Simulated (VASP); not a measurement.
Wanted: the native input for a VASP 6.6.1 run.

```yaml
Task: electric field gradients
Functional: PBE
Potentials_or_basis: VASP PAW PBE potentials, release 64 (Lu)
Cutoff: 520 eV
k_mesh: 13 × 13 × 13
Occupations: fermi-dirac, width 0.03 eV
Spin: no spin polarisation
Dipole_correction: no
Further_INCAR_settings: ALGO = Normal; EDIFF = 1e-08; NBANDS = 18
```

The structure of Lu lies in POSCAR:

```
Lu
1.0
    3.2656479765      0.0000000000      0.0000000000
    0.0000000000      3.2656479765      0.0000000000
    0.0000000000      0.0000000000      3.2656479765
Lu
1
Direct
    0.0000000000      0.0000000000      0.0000000000
```

This isn't the form of Lu at room conditions, which is hcp.

These files were run (other wordings do the same):

INCAR

```
PREC = Accurate
ENCUT = 520
EDIFF = 1E-8
ISMEAR = -1
SIGMA = 0.03
LREAL = F
LASPH = T
NELM = 60
ALGO = Normal
ISIF = 2
LWAVE = F
LCHARG = F
GGA = PE
LEFG = T
NBANDS = 18
```

KPOINTS

```
regular mesh
0
Gamma
  13 13 13
```

Potentials or basis: VASP PAW PBE potentials, release 64 (Lu).

Run with:

```console
$ cat potpaw_PBE.64/Lu/POTCAR > POTCAR
$ mpirun -np 1 vasp_std > vasp.out
```

It gave:

The pressure is -1.5 GPa. The band gap on the k mesh is zero (an odd number of electrons rules out a gap without spin polarisation) and the largest electric field gradient by atom is under 0.05 V/Å² on every atom.

Caveat: spin-orbit coupling is left out, which moves the levels of the heavy elements.

It took 18 s on 1 thread of Intel Xeon 8481C (shared host), peak memory 0.18 GiB.
